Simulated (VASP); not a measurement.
A run of VASP 6.6.1:

File INCAR:

```
SYSTEM = Lu5Ta3
PREC     = Accurate       ! precision mode
ENCUT    = 600            ! plane-wave cutoff, eV
EDIFF    = 1E-6           ! SCF threshold, eV
ISMEAR   = 0              ! smearing method
SIGMA    = 0.1            ! smearing width, eV
LREAL    = .FALSE.        ! projectors in reciprocal space
LASPH    = .TRUE.         ! aspherical terms in the spheres
NELM     = 100            ! most SCF steps
ALGO     = Normal         ! electronic algorithm
ISIF     = 3              ! what is computed and relaxed
LWAVE    = .FALSE.        ! write WAVECAR
LCHARG   = .FALSE.        ! write CHGCAR
GGA      = PE             ! functional
IBRION   = 2              ! ionic algorithm
NSW      = 90             ! ionic steps
EDIFFG   = -0.04          ! ionic threshold
```

The input KPOINTS:

```
Automatic mesh
0
G
  4 4 2
  0 0 0
```

POSCAR

```
Lu5Ta3
1.0
    4.3465650000      0.0000000000      0.0000000000
    0.0000000000      4.3465650000      0.0000000000
    0.0000000000      0.0000000000      9.2903839400
Lu Ta
5 3
Direct
    0.0000000000      0.5000000000      0.2504879800
    0.0000000000      0.5000000000      0.7495120200
    0.5000000000      0.0000000000      0.2504879800
    0.5000000000      0.0000000000      0.7495120200
    0.0000000000      0.0000000000      0.0000000000
    0.0000000000      0.0000000000      0.5000000000
    0.5000000000      0.5000000000      0.0000000000
    0.5000000000      0.5000000000      0.5000000000
```

Potentials or basis: VASP PAW PBE potentials, release 64 (Lu, Ta_pv).

The run is started by

```console
$ cat potpaw_PBE.64/Lu/POTCAR potpaw_PBE.64/Ta_pv/POTCAR > POTCAR
$ mpirun -np 1 vasp_std > vasp.out
```

Hardware: 1 thread of Intel(R) Xeon(R) 6975P-C (Granite Rapids), on a shared host.

**Question.** How long does it take, and how much memory?

**Answer.** It took 20 min on 1 thread of Intel(R) Xeon(R) 6975P-C (Granite Rapids) (shared host), peak memory 0.46 GiB. Counts: scf iterations 102, k points 12, ion steps 8.
